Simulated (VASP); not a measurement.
Runs of VASP 6.6.1 on Si. The structure is that of space group I4/mmm (No. 139), or close to it. The cells are those of the table. 

```csv
cell,gap on the mesh (eV),pressure (GPa),largest force (eV/Å)
"a = 4.735 Å, angles 99.5, 99.5, 132.1°, 4 atoms",none,(b),2.11
"a = 4.877 Å, angles 98.2, 98.2, 135.5°, 4 atoms",0.06,14.0,0.20
"a = 4.704 Å, angles 98.9, 98.9, 133.8°, 4 atoms",none,28.0,1.37
"a = 4.674 Å, angles 98.2, 98.2, 135.5°, 4 atoms",none,36.8,0.45
"a = 4.766 Å, angles 100.1, 100.1, 130.4°, 4 atoms",none,(a),2.62
```

Alike in all rows: task single point; level r2SCAN; potentials or basis VASP PAW PBE potentials, release 64 (Si); no spin polarisation; k mesh 10 × 10 × 10; cutoff (eV) 520; smearing gaussian 0.03 eV.

**Question.** Estimate the missing entries.

**Answer.** (a) 15.6; (b) 21.0.

Caveats: the PAW data sets were made with another functional, which shifts forces and pressure a little; semilocal functionals underestimate gaps, and a narrow one can read as zero (at least some runs); the cell stands under pressure (at least some runs); the stress differs along the axes, from 7 to 28 GPa (at least some runs); the stress differs along the axes, from 20 to 32 GPa (at least some runs); the stress differs along the axes, from -4 to 25 GPa (at least some runs).

A k mesh can miss the band edges.

A gap of «none» marks levels without a gap at the run's occupations.

Run times: 5 timed runs behind this (r2SCAN single point; inputs of 4 atoms) needed 4.7 to 5 min of wall time each (median 4.8 min), on one MPI rank of Intel Xeon Platinum 8259CL (Skylake/Cascade Lake). Launch command: `mpirun -np 1 vasp_std > vasp.out`. The hosts were shared, so the times are rough.
